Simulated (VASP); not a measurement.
Input of a VASP 6.6.1 run:

INCAR

```
SYSTEM = HoZnO2
PREC     = Accurate       ! precision mode
ENCUT    = 600            ! plane-wave cutoff, eV
EDIFF    = 1E-6           ! SCF threshold, eV
ISMEAR   = 0              ! smearing method
SIGMA    = 0.1            ! smearing width, eV
LREAL    = .FALSE.        ! projectors in reciprocal space
LASPH    = .TRUE.         ! aspherical terms in the spheres
NELM     = 200            ! most SCF steps
ALGO     = Normal         ! electronic algorithm
ISIF     = 2              ! what is computed and relaxed
LWAVE    = .FALSE.        ! write WAVECAR
LCHARG   = .FALSE.        ! write CHGCAR
GGA      = PE             ! functional
NBANDS   = 24             ! bands
GGA_COMPAT= .FALSE.      
LMAXMIX  = 6              ! l up to which the mixer works
```

KPOINTS

```
Automatic mesh
0
G
  6 6 2
  0 0 0
```

File POSCAR:

```
HoZnO2
1.0
    3.0681397400      0.0000000000      0.0000000000
   -1.5340698700      2.6570869600      0.0000000000
    0.0000000000      0.0000000000      7.6773778100
Ho Zn O
1 1 2
Direct
    0.0000000000      0.0000000000      0.5000000000
    0.0000000000      0.0000000000      0.0000000000
    0.0000000000      0.0000000000      0.2124681400
    0.0000000000      0.0000000000      0.7875318600
```

Potentials or basis: VASP PAW PBE potentials, release 64 (Ho_3, Zn, O), 4f in core.

Command:

```sh
$ cat potpaw_PBE.64/Ho_3/POTCAR potpaw_PBE.64/Zn/POTCAR potpaw_PBE.64/O/POTCAR > POTCAR
$ mpirun -np 1 vasp_std > vasp.out
```

Q: Predict the band gap on the k mesh.

A: Zero (an odd number of electrons rules out a gap without spin polarisation).

Q: Estimate the largest force.

A: 5.659 eV/Å.

Q: Predict the pressure.

A: 15.4 GPa.

Stress tensor (GPa, compression positive):
```
18.89  0.00  0.00
 0.00 18.89  0.00
 0.00  0.00  8.31
```

Caveat: the k points lie up to 0.41 Å⁻¹ apart, too coarse for converged energies and pressures of a metal; spin-orbit coupling is left out, which moves the levels of the heavy elements; the 4f electrons are frozen in the core, so they carry no moment and show no levels; an odd number of electrons without spin polarisation forces a metal; a magnetic or distorted state may lie lower; the run has no spin polarisation. Spin polarisation is off, so any magnetic state and its effect on volume and gap are missing.

Cost: the PBE single point behind this (4 atoms in its input) took 25 s on one MPI rank of AMD EPYC 9R45 (Zen 5). The host was shared with other jobs, which can slow a run.
